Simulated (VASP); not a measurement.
A run of VASP 6.6.1 is set up as follows.

The input INCAR:

```
SYSTEM = SiGe
ALGO = Normal ; DIPOL = 0.5 0.5 0.500
EDIFF = 1E-6 ; ENCUT = 410
GGA_COMPAT = .FALSE. ; IDIPOL = 3
ISIF = 2 ; ISMEAR = 0
LASPH = .TRUE. ; LCHARG = .FALSE.
LDIPOL = .TRUE. ; LREAL = .FALSE.
LWAVE = .FALSE. ; NBANDS = 16
NELM = 120 ; NELMDL = -8
PREC = Accurate ; SIGMA = 0.1
```

KPOINTS

```
k-points
0
G
  12 12 1
  0 0 0
```

POSCAR

```
SiGe
1.0
    3.6810000000      0.0000000000      0.0000000000
   -1.8405000000      3.1878395113      0.0000000000
    0.0000000000      0.0000000000     28.0000000000
Si Ge
1 1
Direct
    0.3333333333      0.6666666667      0.5076607143
    0.6666666667      0.3333333333      0.4923392857
```

Potentials or basis: VASP PAW LDA potentials, release 64 (Si, Ge_d).

Command:

```sh
$ cat potpaw_LDA.64/Si/POTCAR potpaw_LDA.64/Ge_d/POTCAR > POTCAR
$ mpirun -np 1 vasp_std > vasp.out
```

**Question.** Estimate the largest force.

**Answer.** 0.692 eV/Å.

**Question.** Predict the band gap on the k mesh.

**Answer.** 0.09 eV.

Forces on the atoms (eV/Å):
```
Si   0.000  0.000  0.692
Ge   0.000  0.000 -0.692
```

Caveat: semilocal functionals underestimate gaps, and a narrow one can read as zero.

The LDA single point behind this (2 atoms in its input) took 1.8 min of wall time on one MPI rank of Intel Xeon 8481C. The host was shared, so the time is rough.
